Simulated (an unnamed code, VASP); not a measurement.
## One calculation of Si3Ge, two programs

```xyz
4
Lattice="1.3339 0.7701 10.7081 -1.3339 0.7701 10.7081 0.0000 -1.5403 10.7081" Properties=species:S:1:pos:R:3 pbc="T T T"
Si    0.0000    0.0000   24.1744
Si    0.0000    0.0000    7.9499
Si    0.0000    0.0000   16.0621
Ge    0.0000    0.0000    0.0000
```

Alike in both runs: functional PBE; k mesh 6 × 6 × 6; occupations gaussian, width 0.1 eV; no spin polarisation.

The unnamed code relaxed the structure, and its values are those at the end. VASP's run is a single point on that final structure, the one shown.

|  | VASP | unnamed code |
| --- | --- | --- |
| version | VASP 6.6.1 | unnamed code |
| potentials or method | VASP PAW PBE potentials, release 64 (Si, Ge_d) | scalar-relativistic, plane waves, PAW |
| plane-wave cutoff (eV) | 520 | 420 |
| valence electrons in the cell | 26 | 26 |

```csv
,VASP,unnamed code,unnamed code less VASP
gap on the k mesh at the Fermi level (eV),none,none,-
pressure (GPa),0.1,0.1,0.00
rms of the force components (eV/Å),0.003,0.003,-0.0005
```

A gap of «none» marks a metal or a gap that the smearing closes. The functional is the same, so the differences come from potentials, cutoffs and numerics.

The k mesh is coarse, so the values compare programs but aren't converged.

Time and hardware:

- unnamed code: 27 s of wall time on 1 thread of an Intel Xeon Platinum 8259CL (Skylake/Cascade Lake), started by `dft run input.yaml --threads 1 --pin off --max-ram 2560MiB --backend cpu --events-out ev --progress --plain --runs-dir out`.

Each run was timed once on a shared host, so it is rough. The unnamed code's time covers its whole relaxation, of 10 steps. The unnamed code was a development build. These times show the scale of the cost.
